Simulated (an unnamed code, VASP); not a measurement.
## One calculation of InSb, two programs

File INCAR:

```
SYSTEM = InSb
ALGO = Normal
EDIFF = 1E-6
ENCUT = 520
GGA = PE
ISIF = 2
ISMEAR = 0
IVDW = 12
LASPH = .TRUE.
LCHARG = .TRUE.
LELF = .TRUE.
LREAL = .FALSE.
LVHAR = .TRUE.
LWAVE = .FALSE.
NBANDS = 16
NELM = 80
PREC = Accurate
SIGMA = 0.15
```

Contents of KPOINTS:

```
k-points
0
G
  14 14 14
  0 0 0
```

The input POSCAR:

```
InSb
1.0
    3.8186326301     -0.2009806647     -0.2009806647
   -0.2009806647      3.8186326301     -0.2009806647
   -0.2009806647     -0.2009806647      3.8186326301
In Sb
1 1
Direct
    0.0000000000      0.0000000000      0.0000000000
    0.5000000000      0.5000000000      0.5000000000
```

Input for the unnamed code:

```yaml
crystal:
  lattice:
    - [3.8186326301, -0.2009806647, -0.2009806647]
    - [-0.2009806647, 3.8186326301, -0.2009806647]
    - [-0.2009806647, -0.2009806647, 3.8186326301]
  atoms:
    - { symbol: In, position: [0.0, 0.0, 0.0] }
    - { symbol: Sb, position: [0.5, 0.5, 0.5] }
basis:
  ecutwfc: 420
kpoints:
  mp_grid: { grid: [14, 14, 14] }
hamiltonian:
  xc: pbe
  dispersion: d3bj
scf:
  occupations: { method: gaussian, width: 0.15 }
output:
  forces: true
  stress: true
  eigenvalues: true
```

Alike in both runs: task single point; functional PBE; dispersion D3(BJ); k mesh 14 × 14 × 14; occupations gaussian, width 0.15 eV; no spin polarisation.

```csv
,VASP,unnamed code
version,VASP 6.6.1,unnamed code
potentials or method,"VASP PAW PBE potentials, release 64 (In_d, Sb)","scalar-relativistic, plane waves, PAW"
plane-wave cutoff (eV),520,420
valence electrons in the cell,18,28
```

|  | VASP | unnamed code | unnamed code less VASP |
| --- | --- | --- | --- |
| gap on the k mesh at the Fermi level (eV) | none | none | - |
| pressure (GPa) | -1.0 | -0.9 | +0.07 |
| traceless stress, the component that is largest in VASP (GPa) | 2.61 | 2.61 | +0.002 |

A gap of «none» marks a metal or a gap that the smearing closes. VASP's potentials hold 18 valence electrons a cell and the unnamed code's 28, so a difference there can come from the potentials and not from the codes.

Neither program's run includes spin-orbit coupling.

Time and hardware:

- unnamed code: 13 s of wall time on 1 thread of an Intel Xeon at 2.7 GHz, started by `dft run input.yaml --threads 1 --pin off --max-ram 2560MiB --backend cpu --events-out ev --progress --plain --runs-dir out`.

Each run was timed once on a shared host, so it is rough. A run may also have computed things that aren't shown. The unnamed code was a development build. These times show the scale of the cost.
